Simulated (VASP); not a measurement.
Write the native input for VASP 6.6.1 that does the following.

* Task: single point
* Functional: PBE
* Potentials or basis: VASP PAW PBE potentials, release 64 (Ga_d, As)
* Cutoff: 520 eV
* k mesh: 4 × 4 × 4
* Occupations: gaussian, width 0.2 eV
* Spin: no spin polarisation
* Dipole correction: no
* Further INCAR settings: ALGO = Normal; EDIFF = 1e-07; NBANDS = 32

The structure of GaAs2 lies in POSCAR:

```
GaAs2
1.0
   -3.9294091924      3.9294091924      2.4104101495
    3.9294091924     -3.9294091924      2.4104101495
    3.9294091924      3.9294091924     -2.4104101495
Ga As
2 4
Direct
    0.0000000000      0.0000000000      0.0000000000
    0.7500000000      0.2500000000      0.5000000000
    0.3750000000      0.5713782768      0.6963782768
    0.3213782768      0.1250000000      0.6963782768
    0.8750000000      0.6786217232      0.3036217232
    0.4286217232      0.6250000000      0.3036217232
```

These files were run (other wordings do the same):

INCAR

```
PREC = Accurate
ENCUT = 520
EDIFF = 1E-7
ISMEAR = 0
SIGMA = 0.2
LREAL = F
LASPH = T
NELM = 100
ALGO = Normal
ISIF = 2
LWAVE = F
LCHARG = F
GGA = PE
NBANDS = 32
```

KPOINTS

```
Automatic mesh
0
Gamma
  4 4 4
```

Potentials or basis: VASP PAW PBE potentials, release 64 (Ga_d, As).

Run with:

```sh
$ cat potpaw_PBE.64/Ga_d/POTCAR potpaw_PBE.64/As/POTCAR > POTCAR
$ mpirun -np 1 vasp_std > vasp.out
```

Results of the run:

- Pressure: 0.2 GPa
- Largest force: 0.049 eV/Å
- Band gap on the k mesh: zero (bands 23 and 24 overlap by 0.55 eV)

Caveat: the k points lie up to 0.38 Å⁻¹ apart, too coarse for converged energies and pressures of a metal; semilocal functionals underestimate gaps, and a narrow one can read as zero.

Wall time 97 s on 1 thread of Intel(R) Xeon(R) Platinum 8375C CPU @ 2.90GHz (Ice Lake), with other jobs on the host, peak memory 0.33 GiB.
